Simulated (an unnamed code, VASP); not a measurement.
# One calculation of AlN, two programs

The input INCAR:

```
PREC = Accurate
ENCUT = 520
EDIFF = 1E-6
ISMEAR = 0
SIGMA = 0.05
LREAL = F
LASPH = T
NELM = 120
ALGO = Normal
ISIF = 2
LWAVE = F
LCHARG = T
LDIPOL = T
IDIPOL = 3
DIPOL = 0.5 0.5 0.374
GGA = PE
IVDW = 12
LELF = T
LVHAR = T
LVACPOTAV = T
NBANDS = 16
GGA_COMPAT = F
NELMDL = -8
```

Contents of KPOINTS:

```
regular mesh
0
Gamma
  9 9 1
```

The input POSCAR:

```
AlN
1.0
    3.1214342214      0.0000000000      0.0000000000
   -1.5607171107      2.7032413320      0.0000000000
    0.0000000000      0.0000000000     17.5000000000
Al N
2 2
Direct
    0.3333333333      0.6666666667      0.2571428571
    0.6666666667      1.3333333333      0.4914285714
    0.6666666667      0.3333333333      0.2571428571
    0.3333333333      1.6666666667      0.4914285714
```

Input for the unnamed code:

```yaml
crystal:
  lattice:
    - [3.1214342214, 0.0, 0.0]
    - [-1.5607171107, 2.703241332, 0.0]
    - [0.0, 0.0, 17.5]
  atoms:
    - { symbol: Al, position: [0.3333333333, 0.6666666667, 0.2571428571] }
    - { symbol: "N", position: [0.6666666667, 0.3333333333, 0.2571428571] }
    - { symbol: Al, position: [0.6666666667, 1.3333333333, 0.4914285714] }
    - { symbol: "N", position: [0.3333333333, 1.6666666667, 0.4914285714] }
basis:
  ecutwfc: 420
kpoints:
  mp_grid: { grid: [9, 9, 1] }
hamiltonian:
  xc: pbe
  dispersion: d3bj
scf:
  occupations: { method: gaussian, width: 0.05 }
output:
  forces: true
  eigenvalues: true
efield:
  axis: 3
  dipole_correction: true
  ramp_width: 0.04
```

Alike in both runs: task single point; functional PBE; dispersion D3(BJ); k mesh 9 × 9 × 1; occupations gaussian, width 0.05 eV; no spin polarisation.

|  | VASP | unnamed code |
| --- | --- | --- |
| version | VASP 6.6.1 | unnamed code |
| potentials or method | VASP PAW PBE potentials, release 64 (Al, N) | scalar-relativistic, plane waves, PAW |
| plane-wave cutoff (eV) | 520 | 420 |
| valence electrons in the cell | 16 | 16 |

|  | VASP | unnamed code | unnamed code less VASP |
| --- | --- | --- | --- |
| gap on the k mesh at the Fermi level (eV) | 2.57 | 2.57 | 0.000 |
| least direct gap on the mesh (eV) | 3.26 | 3.26 | 0.000 |
| rms of the force components (eV/Å) | 0.063 | 0.063 | -0.0001 |

Run times:

|  | unnamed code | VASP |
| --- | --- | --- |
| wall time | 0.87 s | not given |
| run on | 4 threads | 1 core |
| processor | Arm Neoverse V1 | Intel Xeon 8259CL |
| launch command | `dft run input.yaml --threads 4 --pin off --max-ram 12288MiB --backend cpu --events-out ev --progress --plain --runs-dir out` | `mpirun -np 1 vasp_std > vasp.out` |

Each time is that of a single run on a host shared with other jobs, which can slow it. A run may also have computed things that aren't shown. The unnamed code was a development build.
